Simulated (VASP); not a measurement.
# CrO2 (R3m) in VASP: single point with LDA

Aim: the single point of CrO2 with LDA.

Everything below comes from runs of VASP 6.6.1. Logs are shortened: lines on timing, memory, paths and dates and some standing lists are left out, and cuts for length are marked.

## Step 1: The cell of the first run

Symmetry: R3m, No. 160, trigonal system. Conventional cell: a = 5.888 Å, b = 5.888 Å, c = 14.075 Å, α = 90.00°, β = 90.00°, γ = 120.00°. Cr (site symmetry 3m) has 4 O at 1.82 to 1.88 Å within 2.4 Å. Within 2.4 Å of Cr (site symmetry m) lie 6 O at 1.84 to 2.09 Å. Within 2.4 Å of O (site symmetry m) lie 3 Cr at 1.82 to 2.05 Å. O (site symmetry 3m) has 4 Cr at 1.88 to 2.09 Å within 2.5 Å. Within 2.6 Å of O (site symmetry 3m) lie 3 Cr at 1.93 Å and 3 O at 2.53 Å. Within 2.4 Å of O (site symmetry m) lie 2 Cr at 1.84 Å.

## Step 2: Single point, LDA, collinear spin, ferromagnetic start

File INCAR:

```
  PREC = Accurate
  ENCUT = 520
  EDIFF = 1E-6
  ISMEAR = 0
  SIGMA = 0.15
  LREAL = False
  LASPH = True
  NELM = 150
  ALGO = Normal
  ISIF = 2
  LWAVE = False
  LCHARG = True
  ISPIN = 2
  MAGMOM = 2.1 2.1 2.1 2.1 0 0 0 0 0 0 0 0
  LORBIT = 11
  LMAXMIX = 4
  LVHAR = True
  NBANDS = 64
  KPAR = 2
```

File KPOINTS:

```
regular mesh
0
Gamma
  6 6 6
```

File POSCAR:

```
CrO2
1.0
    2.9438080000      1.6996080000      4.6918320000
   -2.9438080000      1.6996080000      4.6918320000
    0.0000000000     -3.3992170000      4.6918320000
Cr O
4 8
Direct
    0.2449860000      0.2449860000      0.2449860000
    0.6309710000      0.1053880000      0.6309710000
    0.6309710000      0.6309710000      0.1053880000
    0.1053880000      0.6309710000      0.6309710000
    0.8650450000      0.3658690000      0.3658690000
    0.3658690000      0.3658690000      0.8650450000
    0.3658690000      0.8650450000      0.3658690000
    0.3787710000      0.3787710000      0.3787710000
    0.8649970000      0.8649970000      0.8649970000
    0.8755630000      0.4185590000      0.8755630000
    0.8755630000      0.8755630000      0.4185590000
    0.4185590000      0.8755630000      0.8755630000
```

Potentials or basis: VASP PAW LDA potentials, release 64 (Cr_pv, O).

Command:

```console
> cat potpaw_LDA.64/Cr_pv/POTCAR potpaw_LDA.64/O/POTCAR > POTCAR
> mpirun -np 2 vasp_std > vasp.out
```

OUTCAR:

```text
PREC = Accurate
   ENCUT = 520
   EDIFF = 1E-6
   ISMEAR = 0
   LREAL = False
   LASPH = True
   NELM = 150
   ISIF = 2
   ISPIN = 2
   LORBIT = 11

 ion  position               nearest neighbor table
   1  0.245  0.245  0.245-   5 1.82   7 1.82   6 1.82   8 1.88
   2  0.631  0.105  0.631-  12 1.84  11 1.84   9 1.93   5 2.05   6 2.05   8 2.09   3 2.79   4 2.79
                             3 3.09   4 3.09
   3  0.631  0.631  0.105-  10 1.84  12 1.84   9 1.93   7 2.05   5 2.05   8 2.09   2 2.79   4 2.79
                             2 3.09   4 3.09
   4  0.105  0.631  0.631-  10 1.84  11 1.84   9 1.93   7 2.05   6 2.05   8 2.09   3 2.79   2 2.79
                             3 3.09   2 3.09
   5  0.865  0.366  0.366-   1 1.82   2 2.05   3 2.05
   6  0.366  0.366  0.865-   1 1.82   2 2.05   4 2.05
   7  0.366  0.865  0.366-   1 1.82   4 2.05   3 2.05
   8  0.379  0.379  0.379-   1 1.88   3 2.09   2 2.09   4 2.09
   9  0.865  0.865  0.865-   3 1.93   2 1.93   4 1.93
  10  0.876  0.419  0.876-   4 1.84   3 1.84
  11  0.876  0.876  0.419-   2 1.84   4 1.84
  12  0.419  0.876  0.876-   2 1.84   3 1.84

  LATTYP: Found a trigonal (rhomboedric) cell.
 ALAT       =     5.7937863622
 COS(alpha) =     0.4836739894

  Lattice vectors:

 A1 = (   2.9438080000,   1.6996080000,   4.6918320000)
 A2 = (  -2.9438080000,   1.6996080000,   4.6918320000)
 A3 = (   0.0000000000,  -3.3992170000,   4.6918320000)

Analysis of symmetry for initial positions (statically):
=====================================================================
 Subroutine PRICEL returns:
 Original cell was already a primitive cell.

 Routine SETGRP: Setting up the symmetry group for a
 trigonal (rhombohedral) supercell.

 Subroutine GETGRP returns: Found  6 space group operations
 (whereof  6 operations were pure point group operations)
 out of a pool of 12 trial point group operations.

The static configuration has the point symmetry C_3v.

Analysis of symmetry for dynamics (positions and initial velocities):
=====================================================================
 Subroutine PRICEL returns:
 Original cell was already a primitive cell.

 Routine SETGRP: Setting up the symmetry group for a
 trigonal (rhombohedral) supercell.

 Subroutine GETGRP returns: Found  6 space group operations
 (whereof  6 operations were pure point group operations)
 out of a pool of 12 trial point group operations.

The dynamic configuration has the point symmetry C_3v.

Analysis of structural, dynamic, and magnetic symmetry:
=====================================================================
 Subroutine PRICEL returns:
 Original cell was already a primitive cell.

 Routine SETGRP: Setting up the symmetry group for a
 trigonal (rhombohedral) supercell.

 Subroutine GETGRP returns: Found  6 space group operations
 (whereof  6 operations were pure point group operations)
 out of a pool of 12 trial point group operations.

The overall configuration has the point symmetry C_3v.

 Subroutine INISYM returns: Found  6 space group operations
 (whereof  6 operations are pure point group operations),
 and found     1 'primitive' translations

----------------------------------------------------------------------------------------

                                     Primitive cell

  volume of cell :     140.8484

  direct lattice vectors                    reciprocal lattice vectors
     2.943808000  1.699608000  4.691832000     0.169848034  0.098061808  0.071045461
    -2.943808000  1.699608000  4.691832000    -0.169848034  0.098061808  0.071045461
     0.000000000 -3.399217000  4.691832000     0.000000000 -0.196123617  0.071045440

  length of vectors
     5.793786362  5.793786362  5.793786649     0.208595135  0.208595135  0.208595128

  position of ions in fractional coordinates (direct lattice)
     0.244986000  0.244986000  0.244986000
     0.630971000  0.105388000  0.630971000
     0.630971000  0.630971000  0.105388000
     0.105388000  0.630971000  0.630971000
     0.865045000  0.365869000  0.365869000
     0.365869000  0.365869000  0.865045000
     0.365869000  0.865045000  0.365869000
     0.378771000  0.378771000  0.378771000
[... 90 lines left out ...]
   NELM   =    150;   NELMIN=  2; NELMDL= -5     # of ELM steps
   EDIFF  = 0.1E-05   stopping-criterion for ELM
   LREAL  =      F    real-space projection
   EDIFFG = 0.1E-04   stopping-criterion for IOM
   NSW    =      0    number of steps for IOM
   IBRION =     -1    ionic relax: 0-MD 1-quasi-New 2-CG
   NFREE  =      0    steps in history (QN), initial steepest desc. (CG)
   ISIF   =      2    stress and relaxation
   ISYM   =      2    0-nonsym 1-usesym 2-fastsym
   POTIM  = 0.5000    time-step for ionic-motion
   TEBEG  =    0.0;   TEEND  =   0.0 temperature during run
   PSTRESS=    0.0 pullay stress
   NELECT =      96.0000    total number of electrons
   NUPDOWN=      -1.0000    fix difference up-down
   EMIN   =  10.00;   EMAX   =-10.00  energy-range for DOS
   EFERMI =   0.00;   METHOD = LEGACY
   ISMEAR =     0;   SIGMA  =   0.15  broadening in eV -4-tet -1-fermi 0-gaus
   EFERMI_NEDOS =   21; number of points for ismear=-14 and -15
   IALGO  =     38    algorithm
   IMIX   =      4    mixing-type and parameters
     AMIX     =   0.40;   BMIX     =  1.00
     AMIX_MAG =   1.60;   BMIX_MAG =  1.00
  volume/ion in A,a.u.               =      11.74        79.21
  Fermi-wavevector in a.u.,A,eV,Ry     =   1.440725  2.722576 28.241475  2.075690
  Thomas-Fermi vector in A             =   2.559437
   LORBIT       =     11    0 simple, 1 ext, 2 COOP (PROOUT), +10 PAW based schemes
   GGA     = CA    functional components
   LHFCALC =     F    Hartree Fock is set to
   AEXX    =    0.0000 exact exchange contribution
   IVDW    =     0    specifies the selected vdW correction
   LEPSILON=     F    determine dielectric tensor
   LRPA    =     F    only Hartree local field effects (RPA)
 spin polarized calculation
 Gauss-broadening in eV      SIGMA  =   0.15
  energy-cutoff  :      520.00
  volume of cell :      140.85
 maximum number of plane-waves:      3810
 NGX is ok and might be reduce to    48

 number of electron      96.0000002 magnetization       7.9997277

 Free energy of the ion-electron system (eV)
  ---------------------------------------------------
  ext. energy  EPLUGINS =         0.00000000
  ---------------------------------------------------
  free energy    TOTEN  =      -107.11174982 eV

  energy without entropy =     -107.02414472  energy(sigma->0) =     -107.06794727

 E-fermi :   3.3959     XC(G=0): -11.1348

 val. band max:        3.3922315323   @ k =   0.5000   0.5000   0.0000
 cond. band min:       3.4186198060   @ k =   0.5000   0.3333   0.0000
 fundamental gap:      0.0263882737
 Fermi energy:         3.3958678274

 spin component 1

 k-point     1 :       0.0000    0.0000    0.0000
  band No.  band energies     occupation
      1     -41.4974      1.00000
      2     -41.4974      1.00000
      3     -41.4382      1.00000
      4     -41.1336      1.00000
      5     -41.0724      1.00000
      6     -41.0724      1.00000
[... 1501 lines left out ...]
     59       5.2174      0.00000
     60       5.6994      0.00000

 [... further k-points ...]

 spin component 2

 k-point     1 :       0.0000    0.0000    0.0000
  band No.  band energies     occupation
      1     -39.6841      1.00000
      2     -39.6841      1.00000
      3     -39.6314      1.00000
      4     -39.1854      1.00000
      5     -39.1854      1.00000
      6     -39.1598      1.00000
[... 1501 lines left out ...]
     59       6.2805      0.00000
     60       6.7887      0.00000

 [... further k-points ...]

 [bands above 60 left out]

------------------------ aborting loop because EDIFF is reached ----------------------------------------

  FORCE on cell =-STRESS in cart. coord.  units (eV):
  Direction    XX          YY          ZZ          XY          YZ          ZX
  --------------------------------------------------------------------------------------
  -------------------------------------------------------------------------------------
  Total      -18.3083825    -18.3083823    -14.0831780      0.0000000      0.0000010      0.0000000
  in kB     -208.2612751   -208.2612731   -160.1987838      0.0000000      0.0000114      0.0000000
  external PRESSURE =    -192.2404440 kB  Pullay stress =       0.0000000 kB

 VOLUME and BASIS-vectors are now :
 -----------------------------------------------------------------------------
  energy-cutoff  :      520.00
  volume of cell :      140.85
      direct lattice vectors                 reciprocal lattice vectors
     2.943808000  1.699608000  4.691832000     0.169848034  0.098061808  0.071045461
    -2.943808000  1.699608000  4.691832000    -0.169848034  0.098061808  0.071045461
     0.000000000 -3.399217000  4.691832000     0.000000000 -0.196123617  0.071045440

 POSITION                                       TOTAL-FORCE (eV/Angst)
 -----------------------------------------------------------------------------------
      0.00000     -0.00000      3.44830         0.000000      0.000000     -0.938311
      1.54722     -0.89329      6.41528         0.963413     -0.556227     -0.853070
      0.00000      1.78657      6.41528         0.000000      1.112453     -0.853070
     -1.54722     -0.89329      6.41528        -0.963413     -0.556227     -0.853070
      1.46948      0.84840      7.49184         0.950771      0.548928      0.046628
      0.00000     -1.69681      7.49184         0.000000     -1.097855      0.046628
     -1.46948      0.84840      7.49184        -0.950771      0.548928      0.046628
      0.00000     -0.00000      5.33139         0.000000     -0.000000      0.113313
      0.00000     -0.00000     12.17526         0.000000      0.000000     -1.157622
      1.34533     -0.77673     10.17980        -0.719012      0.415122      1.467315
      0.00000      1.55345     10.17980         0.000000     -0.830244      1.467315
     -1.34533     -0.77673     10.17980         0.719012      0.415122      1.467315
 -----------------------------------------------------------------------------------
    total drift:                                0.000000     -0.000005      0.001743

  FREE ENERGIE OF THE ION-ELECTRON SYSTEM (eV)
  ---------------------------------------------------
  free  energy   TOTEN  =      -107.1117498195 eV

  energy  without entropy=     -107.0241447201  energy(sigma->0) =     -107.06794727

 total charge

# of ion       s       p       d       tot
------------------------------------------
    1        0.362   6.366   4.107  10.835
    2        0.333   6.398   4.085  10.817
    3        0.333   6.398   4.085  10.817
    4        0.333   6.398   4.085  10.817
    5        1.560   3.384   0.000   4.945
    6        1.560   3.384   0.000   4.945
    7        1.560   3.384   0.000   4.945
    8        1.547   3.429   0.000   4.976
    9        1.569   3.374   0.000   4.943
   10        1.580   3.331   0.000   4.911
   11        1.580   3.331   0.000   4.911
   12        1.580   3.331   0.000   4.911
--------------------------------------------------
tot         13.902  52.509  16.363  82.774

 magnetization (x)

# of ion       s       p       d       tot
------------------------------------------
    1        0.022   0.013   1.819   1.854
    2        0.029   0.019   2.025   2.073
    3        0.029   0.019   2.025   2.073
    4        0.029   0.019   2.025   2.073
    5        0.000  -0.056   0.000  -0.056
    6        0.000  -0.056   0.000  -0.056
    7        0.000  -0.056   0.000  -0.056
    8       -0.000  -0.023   0.000  -0.024
    9        0.002   0.001   0.000   0.003
   10        0.001  -0.063   0.000  -0.063
   11        0.001  -0.063   0.000  -0.063
   12        0.001  -0.063   0.000  -0.063
--------------------------------------------------
tot          0.114  -0.312   7.894   7.697
```

It took 12 min on 2 MPI ranks of Intel Xeon Platinum 8259CL at 2.50GHz (Skylake/Cascade Lake), shared host; peak memory 0.52 GiB.

Results:

| Property | Result |
| --- | --- |
| Free energy | -107.1117 eV |
| Pressure | -19.2 GPa |
| Largest force | 1.686 eV/Å |
| Band gap on the k mesh | 0.03 eV (least direct gap 0.06 eV) |
| Net moment | 8.00 μB per cell |
| Site moments | Cr +1.85, +2.07 (each value once); O -0.06, -0.02, +0.00 (each value once) μB |
| Valence electrons inside the program's atomic spheres | Cr 10.84, 10.82 (each value once); O 4.95, 4.98, 4.94, 4.91 (each value once) |

Forces on the atoms (eV/Å):
```
Cr   0.000  0.000 -0.938
Cr   0.963 -0.556 -0.853
Cr   0.000  1.112 -0.853
Cr  -0.963 -0.556 -0.853
O    0.951  0.549  0.047
O    0.000 -1.098  0.047
O   -0.951  0.549  0.047
O    0.000  0.000  0.113
O    0.000  0.000 -1.158
O   -0.719  0.415  1.467
O    0.000 -0.830  1.467
O    0.719  0.415  1.467
```

Levels at points of the mesh, in eV from the valence-band top:
Spin up:
```csv
k point,band 49,band 50,band 51,band 52,band 53,band 54,band 55,band 56
"(0.00, 0.00, 0.00)",-0.51,-0.45,-0.22,-0.22,0.32,0.32,0.58,0.90
"(0.50, 0.00, 0.00)",-0.21,-0.20,-0.04,-0.02,0.11,0.19,0.55,0.72
"(0.50, 0.50, 0.00)",-0.45,-0.17,-0.06,-0.05,0.03,0.19,0.52,1.01
"(0.50, 0.50, 0.50)",-0.57,-0.52,-0.19,-0.19,0.30,0.30,0.43,0.93
```
Spin down:
```csv
k point,band 42,band 43,band 44,band 45,band 46,band 47
"(0.00, 0.00, 0.00)",-2.04,-1.94,-1.94,0.42,0.42,1.03
"(0.50, 0.00, 0.00)",-2.05,-1.89,-1.62,0.61,0.73,0.79
"(0.50, 0.50, 0.00)",-2.28,-1.76,-1.74,0.57,0.74,0.97
"(0.50, 0.50, 0.50)",-2.63,-2.06,-2.06,0.88,0.89,0.89
```

Caveat: the cell stands under tension; the smearing spreads over this small gap; the run started ferromagnetic, and an antiferromagnetic order may lie lower in energy; forces of over 1 eV/Å act on the atoms, so gaps and moduli don't describe the material at rest. A k mesh can miss the band edges.
